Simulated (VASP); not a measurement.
# Bi in VASP: single point with BLYP

Aim: the single point of Bi with BLYP.

All numbers are computed with VASP 6.6.1; they aren't measurements. Logs are shortened: lines on timing, memory, paths and dates and some standing lists are left out, and cuts for length are marked.

### 1 The cell of the first run

The cell holds a single atom in a box, 1 atom: a = 14.000 Å, b = 14.400 Å, c = 14.800 Å, α = 90.00°, β = 90.00°, γ = 90.00°.

### 2 Single point, BLYP, collinear spin

Input file INCAR:

```
SYSTEM = Bi
PREC = Accurate ; ENCUT = 400
EDIFF = 1E-6 ; ISMEAR = -1
SIGMA = 0.01 ; LREAL = .False.
LASPH = .True. ; NELM = 200
ALGO = Normal ; ISIF = 2
LWAVE = .False. ; LCHARG = .True.
ISPIN = 2 ; MAGMOM = 1
LORBIT = 11 ; GGA = B5
ALDAX = 1.0 ; AGGAX = 1.0
AGGAC = 1.0 ; ALDAC = 0.0
LELF = .True. ; LVHAR = .True.
NBANDS = 18 ; ISYM = 0
GGA_COMPAT = .False.
```

Input file KPOINTS:

```
regular mesh
0
Gamma
  1 1 1
  0 0 0
```

Input file POSCAR:

```
Bi
1.0
   14.0000000000      0.0000000000      0.0000000000
    0.0000000000     14.4000000000      0.0000000000
    0.0000000000      0.0000000000     14.8000000000
Bi
1
Direct
    0.5000000000      0.5000000000      0.5000000000
```

Potentials or basis: VASP PAW PBE potentials, release 64 (Bi_d).

Started as:

```sh
> cat potpaw_PBE.64/Bi_d/POTCAR > POTCAR
> mpirun -np 1 vasp_gam > vasp.out
```

OUTCAR:

```text
SYSTEM = Bi
   PREC = Accurate
   ENCUT = 400
   EDIFF = 1E-6
   ISMEAR = -1
   LREAL = .False.
   LASPH = .True.
   NELM = 200
   ISIF = 2
   ISPIN = 2
   LORBIT = 11
   GGA = B5
   ISYM = 0

 ion  position               nearest neighbor table
   1  0.500  0.500  0.500-

IMPORTANT INFORMATION: All symmetrisations will be switched off!
NOSYMM: (Re-)initialisation of all symmetry stuff for point group C_1.

----------------------------------------------------------------------------------------

                                     Primitive cell

  volume of cell :    2983.6800

  direct lattice vectors                    reciprocal lattice vectors
    14.000000000  0.000000000  0.000000000     0.071428571  0.000000000  0.000000000
     0.000000000 14.400000000  0.000000000     0.000000000  0.069444444  0.000000000
     0.000000000  0.000000000 14.800000000     0.000000000  0.000000000  0.067567568

  length of vectors
    14.000000000 14.400000000 14.800000000     0.071428571  0.069444444  0.067567568

  position of ions in fractional coordinates (direct lattice)
     0.500000000  0.500000000  0.500000000

  ion indices of the primitive-cell ions
   primitive index   ion index
                 1           1

----------------------------------------------------------------------------------------

 KPOINTS: regular mesh

Automatic generation of k-mesh.
 Grid dimensions read from file:
 generate k-points for:    1    1    1

 Generating k-lattice:

  Cartesian coordinates                     Fractional coordinates (reciprocal lattice)
     0.071428571  0.000000000  0.000000000     1.000000000  0.000000000  0.000000000
     0.000000000  0.069444444  0.000000000     0.000000000  1.000000000  0.000000000
     0.000000000  0.000000000  0.067567568     0.000000000  0.000000000  1.000000000

  Length of vectors
     0.071428571  0.069444444  0.067567568

  Shift w.r.t. Gamma in fractional coordinates (k-lattice)
     0.000000000  0.000000000  0.000000000

 Subroutine IBZKPT returns following result:
 ===========================================

 Found      1 irreducible k-points:

 Following reciprocal coordinates:
            Coordinates               Weight
  0.000000  0.000000  0.000000      1.000000
   k-points           NKPTS =      1   k-points in BZ     NKDIM =      1   number of bands    NBANDS=     18
   number of dos      NEDOS =    301   number of ions     NIONS =      1
   total plane-waves  NPLWV = 903168
   dimension x,y,z NGX =    96 NGY =   96 NGZ =   98
   dimension x,y,z NGXF=   192 NGYF=  192 NGZF=  196
   ions per type =               1
   NGX,Y,Z   is equivalent  to a cutoff of  11.40, 11.08, 11.01 a.u.
   NGXF,Y,Z  is equivalent  to a cutoff of  22.80, 22.17, 22.02 a.u.
 SYSTEM =  Bi
   PREC   = accura    normal or accurate (medium, high low for compatibility)
   ISTART =      0    job   : 0-new  1-cont  2-samecut
   ICHARG =      2    charge: 1-file 2-atom 10-const
   ISPIN  =      2    spin polarized calculation?
   LNONCOLLINEAR =      F non collinear calculations
   LSORBIT =      F    spin-orbit coupling
   LASPH  =      T    aspherical Exc in radial PAW
   ENCUT  =  400.0 eV  29.40 Ry    5.42 a.u.  22.83 23.48 24.14*2*pi/ulx,y,z
   NELM   =    200;   NELMIN=  2; NELMDL= -5     # of ELM steps
   EDIFF  = 0.1E-05   stopping-criterion for ELM
   LREAL  =      F    real-space projection
   EDIFFG = 0.1E-04   stopping-criterion for IOM
   NSW    =      0    number of steps for IOM
   IBRION =     -1    ionic relax: 0-MD 1-quasi-New 2-CG
   NFREE  =      0    steps in history (QN), initial steepest desc. (CG)
   ISIF   =      2    stress and relaxation
   ISYM   =      0    0-nonsym 1-usesym 2-fastsym
   POTIM  = 0.5000    time-step for ionic-motion
   TEBEG  =    0.0;   TEEND  =   0.0 temperature during run
   PSTRESS=    0.0 pullay stress
   NELECT =      15.0000    total number of electrons
   NUPDOWN=      -1.0000    fix difference up-down
   EMIN   =  10.00;   EMAX   =-10.00  energy-range for DOS
   EFERMI =   0.00;   METHOD = LEGACY
   ISMEAR =    -1;   SIGMA  =   0.01  broadening in eV -4-tet -1-fermi 0-gaus
   EFERMI_NEDOS =   21; number of points for ismear=-14 and -15
   IALGO  =     38    algorithm
   IMIX   =      4    mixing-type and parameters
     AMIX     =   0.40;   BMIX     =  1.00
     AMIX_MAG =   1.60;   BMIX_MAG =  1.00
  volume/ion in A,a.u.               =    2983.68     20134.87
  Fermi-wavevector in a.u.,A,eV,Ry     =   0.280449  0.529973  1.070124  0.078652
  Thomas-Fermi vector in A             =   1.129227
   LORBIT       =     11    0 simple, 1 ext, 2 COOP (PROOUT), +10 PAW based schemes
   GGA     = B5    functional components
   LHFCALC =     F    Hartree Fock is set to
   AEXX    =    0.0000 exact exchange contribution
   IVDW    =     0    specifies the selected vdW correction
   LEPSILON=     F    determine dielectric tensor
   LRPA    =     F    only Hartree local field effects (RPA)
 spin polarized calculation
  energy-cutoff  :      400.00
  volume of cell :     2983.68
 maximum number of plane-waves:     27122
 NGX is ok and might be reduce to    90

 number of electron      15.0000002 magnetization       2.9999827

 Free energy of the ion-electron system (eV)
  ---------------------------------------------------
  ext. energy  EPLUGINS =         0.00000000
  ---------------------------------------------------
  free energy    TOTEN  =        -1.02482204 eV

  energy without entropy =       -1.02482204  energy(sigma->0) =       -1.02482204

 E-fermi :  -4.4383     XC(G=0):  -0.2992

 val. band max:       -4.7517757564   @ k =   0.0000   0.0000   0.0000
 cond. band min:      -3.4191111621   @ k =   0.0000   0.0000   0.0000
 fundamental gap:      1.3326645943
 Fermi energy:        -4.4383379515

 spin component 1

 k-point     1 :       0.0000    0.0000    0.0000
  band No.  band energies     occupation
      1     -26.5537      1.00000
      2     -26.5537      1.00000
      3     -26.5537      1.00000
      4     -26.5537      1.00000
      5     -26.5537      1.00000
      6     -14.5301      1.00000
[... 10 lines left out ...]
     17       0.9886      0.00000
     18       1.0057      0.00000
 Fermi energy:        -4.4383379515

 spin component 2

 k-point     1 :       0.0000    0.0000    0.0000
  band No.  band energies     occupation
      1     -26.2853      1.00000
      2     -26.2853      1.00000
      3     -26.2853      1.00000
      4     -26.2852      1.00000
      5     -26.2852      1.00000
      6     -13.3250      1.00000
[... 10 lines left out ...]
     17       1.4113      0.00000
     18       1.4441      0.00000

------------------------ aborting loop because EDIFF is reached ----------------------------------------

  FORCE on cell =-STRESS in cart. coord.  units (eV):
  Direction    XX          YY          ZZ          XY          YZ          ZX
  --------------------------------------------------------------------------------------
  -------------------------------------------------------------------------------------
  Total       -0.0256111     -0.0221761     -0.0220408      0.0000326     -0.0000984      0.0001189
  in kB       -0.0137527     -0.0119081     -0.0118355      0.0000175     -0.0000528      0.0000639
  external PRESSURE =      -0.0124987 kB  Pullay stress =       0.0000000 kB

 VOLUME and BASIS-vectors are now :
 -----------------------------------------------------------------------------
  energy-cutoff  :      400.00
  volume of cell :     2983.68
      direct lattice vectors                 reciprocal lattice vectors
    14.000000000  0.000000000  0.000000000     0.071428571  0.000000000  0.000000000
     0.000000000 14.400000000  0.000000000     0.000000000  0.069444444  0.000000000
     0.000000000  0.000000000 14.800000000     0.000000000  0.000000000  0.067567568

 POSITION                                       TOTAL-FORCE (eV/Angst)
 -----------------------------------------------------------------------------------
      7.00000      7.20000      7.40000         0.000024      0.000092      0.000049
 -----------------------------------------------------------------------------------
    total drift:                                0.000024      0.000092      0.000049

  FREE ENERGIE OF THE ION-ELECTRON SYSTEM (eV)
  ---------------------------------------------------
  free  energy   TOTEN  =        -1.0248220438 eV

  energy  without entropy=       -1.0248220438  energy(sigma->0) =       -1.02482204

 total charge

# of ion       s       p       d       tot
------------------------------------------
    1        1.531   1.274   9.884  12.689

 magnetization (x)

# of ion       s       p       d       tot
------------------------------------------
    1        0.008   1.274  -0.000   1.281
```

It took 15 min on 1 thread of Intel Xeon (Emerald Rapids), shared host; peak memory 1.9 GiB.

What came out:

- Free energy: -1.0248 eV
- Pressure: 0.0 GPa
- Band gap on the k mesh: 1.33 eV
- Net moment: 3.00 μB per cell
- Site moments: Bi +1.28 μB
- Valence electrons inside the program's atomic spheres: Bi 12.69

Caveat: the PAW data sets were made with another functional, which shifts forces and pressure a little; spin-orbit coupling is left out, which moves the levels of the heavy elements.
